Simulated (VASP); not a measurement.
# GaN (F-43m) in VASP: further runs, part 2 of 2

VASP 6.6.1.

### 3 Single point, PBE

The input, INCAR:

```
SYSTEM = GaN
PREC = Accurate ; ENCUT = 600
EDIFF = 1E-6 ; ISMEAR = 0
SIGMA = 0.01 ; LREAL = .False.
LASPH = .True. ; NELM = 120
ALGO = Normal ; ISIF = 2
LWAVE = .False. ; LCHARG = .True.
GGA = PE ; LELF = .True.
LVHAR = .True. ; NBANDS = 16
GGA_COMPAT = .False.
```

The input, KPOINTS:

```
Automatic mesh
0
Gamma
  10 10 10
  0 0 0
```

The input, POSCAR:

```
GaN
1.0
    0.0000000000      2.2516686870      2.2516686870
    2.2516686870      0.0000000000      2.2516686870
    2.2516686870      2.2516686870      0.0000000000
Ga N
1 1
Direct
    0.0000000000      0.0000000000      0.0000000000
    0.2500000000      0.2500000000      0.2500000000
```

Potentials or basis: VASP PAW PBE potentials, release 64 (Ga_d, N).

Command:

```sh
cat potpaw_PBE.64/Ga_d/POTCAR potpaw_PBE.64/N/POTCAR > POTCAR
mpirun -np 1 vasp_std > vasp.out
```

OUTCAR:

```text
SYSTEM = GaN
   PREC = Accurate
   ENCUT = 600
   EDIFF = 1E-6
   ISMEAR = 0
   LREAL = .False.
   LASPH = .True.
   NELM = 120
   ISIF = 2
   GGA = PE

 ion  position               nearest neighbor table
   1  0.000  0.000  0.000-   2 1.95   2 1.95   2 1.95   2 1.95
   2  0.250  0.250  0.250-   1 1.95   1 1.95   1 1.95   1 1.95

  LATTYP: Found a face centered cubic cell.
 ALAT       =     4.5033373740

  Lattice vectors:

 A1 = (   0.0000000000,   2.2516686870,   2.2516686870)
 A2 = (   2.2516686870,   0.0000000000,   2.2516686870)
 A3 = (   2.2516686870,   2.2516686870,   0.0000000000)

Analysis of symmetry for initial positions (statically):
=====================================================================
 Subroutine PRICEL returns:
 Original cell was already a primitive cell.

 Routine SETGRP: Setting up the symmetry group for a
 face centered cubic supercell.

 Subroutine GETGRP returns: Found 24 space group operations
 (whereof 24 operations were pure point group operations)
 out of a pool of 48 trial point group operations.

The static configuration has the point symmetry T_d .

Analysis of symmetry for dynamics (positions and initial velocities):
=====================================================================
 Subroutine PRICEL returns:
 Original cell was already a primitive cell.

 Routine SETGRP: Setting up the symmetry group for a
 face centered cubic supercell.

 Subroutine GETGRP returns: Found 24 space group operations
 (whereof 24 operations were pure point group operations)
 out of a pool of 48 trial point group operations.

The dynamic configuration has the point symmetry T_d .

 Subroutine INISYM returns: Found 24 space group operations
 (whereof 24 operations are pure point group operations),
 and found     1 'primitive' translations

----------------------------------------------------------------------------------------

                                     Primitive cell

  volume of cell :      22.8320

  direct lattice vectors                    reciprocal lattice vectors
     0.000000000  2.251668687  2.251668687    -0.222057536  0.222057536  0.222057536
     2.251668687  0.000000000  2.251668687     0.222057536 -0.222057536  0.222057536
     2.251668687  2.251668687  0.000000000     0.222057536  0.222057536 -0.222057536

  length of vectors
     3.184340395  3.184340395  3.184340395     0.384614934  0.384614934  0.384614934

  position of ions in fractional coordinates (direct lattice)
     0.000000000  0.000000000  0.000000000
     0.250000000  0.250000000  0.250000000

  ion indices of the primitive-cell ions
   primitive index   ion index
                 1           1
                 2           2

----------------------------------------------------------------------------------------

 KPOINTS: Automatic mesh

Automatic generation of k-mesh.
 Grid dimensions read from file:
 generate k-points for:   10   10   10

 Generating k-lattice:

  Cartesian coordinates                     Fractional coordinates (reciprocal lattice)
    -0.022205754  0.022205754  0.022205754     0.100000000  0.000000000  0.000000000
     0.022205754 -0.022205754  0.022205754     0.000000000  0.100000000  0.000000000
     0.022205754  0.022205754 -0.022205754     0.000000000  0.000000000  0.100000000

  Length of vectors
     0.038461493  0.038461493  0.038461493

  Shift w.r.t. Gamma in fractional coordinates (k-lattice)
     0.000000000  0.000000000  0.000000000

 Subroutine IBZKPT returns following result:
 ===========================================

 Found     47 irreducible k-points:

 Following reciprocal coordinates:
            Coordinates               Weight
  0.000000  0.000000  0.000000      1.000000
  0.100000  0.000000  0.000000      8.000000
  0.200000  0.000000  0.000000      8.000000
  0.300000  0.000000  0.000000      8.000000
  0.400000  0.000000  0.000000      8.000000
  0.500000  0.000000  0.000000      4.000000
[... 16 lines left out ...]
  0.300000  0.300000  0.000000      6.000000
  0.400000  0.300000  0.000000     24.000000
 [... further k-points ...]
   k-points           NKPTS =     47   k-points in BZ     NKDIM =     47   number of bands    NBANDS=     16
   number of dos      NEDOS =    301   number of ions     NIONS =      2
   total plane-waves  NPLWV =  21952
   dimension x,y,z NGX =    28 NGY =   28 NGZ =   28
   dimension x,y,z NGXF=    56 NGYF=   56 NGZF=   56
   ions per type =               1   1
   NGX,Y,Z   is equivalent  to a cutoff of  14.62, 14.62, 14.62 a.u.
   NGXF,Y,Z  is equivalent  to a cutoff of  29.24, 29.24, 29.24 a.u.
 SYSTEM =  GaN
   PREC   = accura    normal or accurate (medium, high low for compatibility)
   ISTART =      0    job   : 0-new  1-cont  2-samecut
   ICHARG =      2    charge: 1-file 2-atom 10-const
   ISPIN  =      1    spin polarized calculation?
   LNONCOLLINEAR =      F non collinear calculations
   LSORBIT =      F    spin-orbit coupling
   LASPH  =      T    aspherical Exc in radial PAW
   ENCUT  =  600.0 eV  44.10 Ry    6.64 a.u.   6.36  6.36  6.36*2*pi/ulx,y,z
   NELM   =    120;   NELMIN=  2; NELMDL= -5     # of ELM steps
   EDIFF  = 0.1E-05   stopping-criterion for ELM
   LREAL  =      F    real-space projection
   EDIFFG = 0.1E-04   stopping-criterion for IOM
   NSW    =      0    number of steps for IOM
   IBRION =     -1    ionic relax: 0-MD 1-quasi-New 2-CG
   NFREE  =      0    steps in history (QN), initial steepest desc. (CG)
   ISIF   =      2    stress and relaxation
   ISYM   =      2    0-nonsym 1-usesym 2-fastsym
   POTIM  = 0.5000    time-step for ionic-motion
   TEBEG  =    0.0;   TEEND  =   0.0 temperature during run
   PSTRESS=    0.0 pullay stress
   NELECT =      18.0000    total number of electrons
   NUPDOWN=      -1.0000    fix difference up-down
   EMIN   =  10.00;   EMAX   =-10.00  energy-range for DOS
   EFERMI =   0.00;   METHOD = LEGACY
   ISMEAR =     0;   SIGMA  =   0.01  broadening in eV -4-tet -1-fermi 0-gaus
   EFERMI_NEDOS =   21; number of points for ismear=-14 and -15
   IALGO  =     38    algorithm
   IMIX   =      4    mixing-type and parameters
     AMIX     =   0.40;   BMIX     =  1.00
     AMIX_MAG =   1.60;   BMIX_MAG =  1.00
  volume/ion in A,a.u.               =      11.42        77.04
  Fermi-wavevector in a.u.,A,eV,Ry     =   1.512346  2.857920 31.119117  2.287191
  Thomas-Fermi vector in A             =   2.622283
   LORBIT       =      0    0 simple, 1 ext, 2 COOP (PROOUT), +10 PAW based schemes
   GGA     = PE    functional components
   LHFCALC =     F    Hartree Fock is set to
   AEXX    =    0.0000 exact exchange contribution
   IVDW    =     0    specifies the selected vdW correction
   LEPSILON=     F    determine dielectric tensor
   LRPA    =     F    only Hartree local field effects (RPA)
 non-spin polarized calculation
 Gauss-broadening in eV      SIGMA  =   0.01
  energy-cutoff  :      600.00
  volume of cell :       22.83
 maximum number of plane-waves:       778
 NGX is ok and might be reduce to    28

 number of electron      18.0000005 magnetization

 Free energy of the ion-electron system (eV)
  ---------------------------------------------------
  ext. energy  EPLUGINS =         0.00000000
  ---------------------------------------------------
  free energy    TOTEN  =       -12.14277474 eV

  energy without entropy =      -12.14277474  energy(sigma->0) =      -12.14277474

 E-fermi :   5.3699     XC(G=0): -11.6801

 val. band max:        5.3077193536   @ k =   0.0000   0.0000   0.0000
 cond. band min:       7.0479321674   @ k =   0.0000   0.0000   0.0000
 fundamental gap:      1.7402128138
 Fermi energy:         5.3698922299

 k-point     1 :       0.0000    0.0000    0.0000
  band No.  band energies     occupation
      1     -10.6474      2.00000
      2      -8.1364      2.00000
      3      -8.1364      2.00000
      4      -8.1364      2.00000
      5      -7.8141      2.00000
      6      -7.8141      2.00000
[... 8 lines left out ...]
     15      24.1819      0.00000
     16      24.1819      0.00000
[... 419 lines left out ...]
 k-point    24 :       0.4000    0.3000    0.0000
  band No.  band energies     occupation
      1      -9.6655      2.00000
      2      -8.0061      2.00000
      3      -7.9106      2.00000
      4      -7.9102      2.00000
      5      -7.7533      2.00000
      6      -6.8949      2.00000
[... 8 lines left out ...]
     15      27.6595      0.00000
     16      27.7622      0.00000

 [... further k-points ...]

------------------------ aborting loop because EDIFF is reached ----------------------------------------

  FORCE on cell =-STRESS in cart. coord.  units (eV):
  Direction    XX          YY          ZZ          XY          YZ          ZX
  --------------------------------------------------------------------------------------
  -------------------------------------------------------------------------------------
  Total        0.7720367      0.7720367      0.7720367      0.0000000      0.0000000      0.0000000
  in kB       54.1757662     54.1757662     54.1757662      0.0000000      0.0000000      0.0000000
  external PRESSURE =      54.1757662 kB  Pullay stress =       0.0000000 kB

 VOLUME and BASIS-vectors are now :
 -----------------------------------------------------------------------------
  energy-cutoff  :      600.00
  volume of cell :       22.83
      direct lattice vectors                 reciprocal lattice vectors
     0.000000000  2.251668687  2.251668687    -0.222057536  0.222057536  0.222057536
     2.251668687  0.000000000  2.251668687     0.222057536 -0.222057536  0.222057536
     2.251668687  2.251668687  0.000000000     0.222057536  0.222057536 -0.222057536

 POSITION                                       TOTAL-FORCE (eV/Angst)
 -----------------------------------------------------------------------------------
      0.00000      0.00000      0.00000         0.000000      0.000000      0.000000
      1.12583      1.12583      1.12583        -0.000000     -0.000000     -0.000000
 -----------------------------------------------------------------------------------
    total drift:                                0.000000      0.000000      0.000000

  FREE ENERGIE OF THE ION-ELECTRON SYSTEM (eV)
  ---------------------------------------------------
  free  energy   TOTEN  =       -12.1427747396 eV

  energy  without entropy=      -12.1427747396  energy(sigma->0) =      -12.14277474
```

OSZICAR:

```text
N       E                     dE             d eps       ncg     rms          rms(c)
DAV:   1     0.871787325996E+02    0.87179E+02   -0.10239E+04  1672   0.220E+03
DAV:   2    -0.767948482275E+01   -0.94858E+02   -0.88818E+02  1672   0.356E+02
DAV:   3    -0.140782633479E+02   -0.63988E+01   -0.63732E+01  1808   0.763E+01
DAV:   4    -0.141466627701E+02   -0.68399E-01   -0.68390E-01  1832   0.865E+00
DAV:   5    -0.141475799580E+02   -0.91719E-03   -0.91718E-03  1856   0.915E-01    0.772E+00
DAV:   6    -0.121410760706E+02    0.20065E+01   -0.49145E+00  2304   0.403E+01    0.267E+00
DAV:   7    -0.121499429542E+02   -0.88669E-02   -0.32670E-01  1664   0.659E+00    0.174E+00
DAV:   8    -0.121463946450E+02    0.35483E-02   -0.56869E-02  1768   0.337E+00    0.741E-01
DAV:   9    -0.121425283888E+02    0.38663E-02   -0.14163E-02  2296   0.280E+00    0.193E-01
DAV:  10    -0.121428626868E+02   -0.33430E-03   -0.15142E-03  1800   0.580E-01    0.876E-02
DAV:  11    -0.121427688781E+02    0.93809E-04   -0.30062E-04  2264   0.276E-01    0.106E-02
DAV:  12    -0.121427749373E+02   -0.60593E-05   -0.30842E-05  1720   0.626E-02    0.110E-02
DAV:  13    -0.121427747396E+02    0.19772E-06   -0.11640E-06  1576   0.172E-02
   1 F= -.12142775E+02 E0= -.12142775E+02  d E =-.275952E-21
```

It took 27 s on 1 thread of Intel Xeon 8481C, shared host; peak memory 0.17 GiB.

Results:

* Free energy: -12.1428 eV
* Pressure: 5.4 GPa
* Band gap on the k mesh: 1.74 eV

Caveat: the cell stands under pressure.

### 4 Single point, PBE (strained cell)

The input, INCAR:

```
SYSTEM = GaN
PREC = Accurate ; ENCUT = 600
EDIFF = 1E-6 ; ISMEAR = 0
SIGMA = 0.02 ; LREAL = .False.
LASPH = .True. ; NELM = 120
ALGO = Normal ; ISIF = 2
LWAVE = .False. ; LCHARG = .False.
GGA = PE ; NBANDS = 16
GGA_COMPAT = .False.
```

The input, KPOINTS:

```
regular mesh
0
Gamma
  10 10 10
  0 0 0
```

POSCAR is that of step 3.

Command:

```sh
cat potpaw_PBE.64/Ga_d/POTCAR potpaw_PBE.64/N/POTCAR > POTCAR
mpirun -np 1 vasp_std > vasp.out
```

Wall time 22 s (1 thread of Intel Xeon (Emerald Rapids), shared host); peak memory 0.17 GiB.

It converged, with:

```
Free energy            : -12.1428 eV
Pressure               : 5.4 GPa
Band gap on the k mesh : 1.74 eV
```

Levels at points of the mesh, in eV from the valence-band top:
```csv
k point,band 6,band 7,band 8,band 9,band 10,band 11,band 12,band 13
"(0.00, 0.00, 0.00)",-13.12,0.00,0.00,0.00,1.74,10.32,10.32,10.32
"(0.50, 0.00, 0.00)",-11.88,-7.05,-0.97,-0.97,4.66,8.74,10.38,10.38
"(0.50, 0.50, 0.00)",-11.45,-6.13,-2.71,-2.71,3.35,6.68,11.72,13.99
```

Caveat: the cell differs from its parent crystal (strained cell); the cell stands under pressure.

### 5 Single point, PBE

The input, INCAR:

```
PREC     = Accurate       # precision mode
ENCUT    = 600            # plane-wave cutoff, eV
EDIFF    = 1E-6           # SCF threshold, eV
ISMEAR   = 0              # smearing method
SIGMA    = 0.01           # smearing width, eV
LREAL    = False          # projectors in reciprocal space
LASPH    = True           # aspherical terms in the spheres
NELM     = 120            # most SCF steps
ALGO     = Normal         # electronic algorithm
ISIF     = 2              # what is computed and relaxed
LWAVE    = False          # write WAVECAR
LCHARG   = False          # write CHGCAR
GGA      = PE             # functional
NBANDS   = 16             # bands
GGA_COMPAT= False
```

The input, KPOINTS:

```
regular mesh
0
Gamma
  10 10 10
```

POSCAR is that of step 4.

Command:

```sh
cat potpaw_PBE.64/Ga_d/POTCAR potpaw_PBE.64/N/POTCAR > POTCAR
mpirun -np 1 vasp_std > vasp.out
```

Run time: 19 s. Hardware: 1 thread of Intel Xeon 8481C, shared host; peak memory 0.17 GiB.

The run converged. Its results:

| Quantity | Value |
| --- | --- |
| Free energy | -12.1428 eV |
| Pressure | 5.4 GPa |
| Band gap on the k mesh | 1.74 eV |

Levels at points of the mesh, in eV from the valence-band top:
| k point | band 5 | band 6 | band 7 | band 8 | band 9 | band 10 | band 11 | band 12 | band 13 | band 14 |
| --- | --- | --- | --- | --- | --- | --- | --- | --- | --- | --- |
| (0.00, 0.00, 0.00) | -13.12 | -13.12 | 0.00 | 0.00 | 0.00 | 1.74 | 10.32 | 10.32 | 10.32 | 17.64 |
| (0.50, 0.00, 0.00) | -13.07 | -11.88 | -7.05 | -0.97 | -0.97 | 4.66 | 8.74 | 10.38 | 10.38 | 15.65 |
| (0.50, 0.50, 0.00) | -13.04 | -11.45 | -6.13 | -2.71 | -2.71 | 3.35 | 6.68 | 11.72 | 13.99 | 13.99 |

Caveat: the cell stands under pressure.

### 6 Summary

| task | cell | cutoff (eV) | smearing | gap on the mesh (eV) | pressure (GPa) |
| --- | --- | --- | --- | --- | --- |
| relaxation of the atoms | atoms relaxed | 520 | gaussian 0.02 eV | 1.74 | 5.5 |
| single point | as given | 600 | gaussian 0.01 eV | 1.74 | 5.4 |
| single point | as given | 600 | gaussian 0.02 eV | 1.74 | 5.4 |

Alike in all rows: level PBE; potentials or basis VASP PAW PBE potentials, release 64 (Ga_d, N); no spin polarisation; k mesh 10 × 10 × 10.

Caveats: the cell stands under pressure (at least some runs); the relaxation stopped at its first step, so nothing moved (at least some runs).

Absolute energies hang on the potentials; compare differences alone.
